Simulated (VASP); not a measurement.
Here is a VASP 6.6.1 calculation.

The input POSCAR:

```
Mg
1.0
   -1.5057483782      1.5057483782      1.5057483782
    1.5057483782     -1.5057483782      1.5057483782
    1.5057483782      1.5057483782     -1.5057483782
Mg
1
Direct
    0.0000000000      0.0000000000      0.0000000000
```

Contents of INCAR.step1:

```
SYSTEM = Mg
PREC = Accurate
ENCUT = 660
ISMEAR = 0
SIGMA = 0.1
LREAL = .False.
LASPH = .True.
NELM = 120
NBANDS = 7
GGA = PE
ALGO = Normal
EDIFF = 1E-5
LWAVE = .True.
LCHARG = .False.
GGA_COMPAT = .False.
```

INCAR.step2

```
SYSTEM = Mg
PREC = Accurate
ENCUT = 660
EDIFF = 1E-6
ISMEAR = 0
SIGMA = 0.1
LREAL = .False.
LASPH = .True.
NELM = 120
ALGO = Normal
ISIF = 2
LWAVE = .False.
LCHARG = .False.
METAGGA = R2SCAN
LMIXTAU = .True.
LUSE_VDW = .True.
IVDW_NL = 2
BPARAM = 11.95
CPARAM = 0.0093
NBANDS = 7
ISTART = 1
GGA_COMPAT = .False.
```

Contents of KPOINTS:

```
regular mesh
0
Gamma
  20 20 20
  0 0 0
```

Potentials or basis: VASP PAW PBE potentials, release 64 (Mg).

Command:

```console
$ cat potpaw_PBE.64/Mg/POTCAR > POTCAR
$ cp INCAR.step1 INCAR
$ mpirun -np 1 vasp_std > vasp.out
$ cp INCAR.step2 INCAR
$ mpirun -np 1 vasp_std > vasp.out
```

Task: Estimate the pressure.

Result: 50.2 GPa.

Task: Predict the band gap on the k mesh.

Result: Zero (bands 1 and 2 overlap by 4.97 eV).

Caveat: the cell stands under pressure; the PAW data sets were made with another functional, which shifts forces and pressure a little.

Time and hardware: the VASP run behind this needed 2.8 min of wall time on one MPI rank of Intel Xeon 8481C. The host was shared with other jobs.
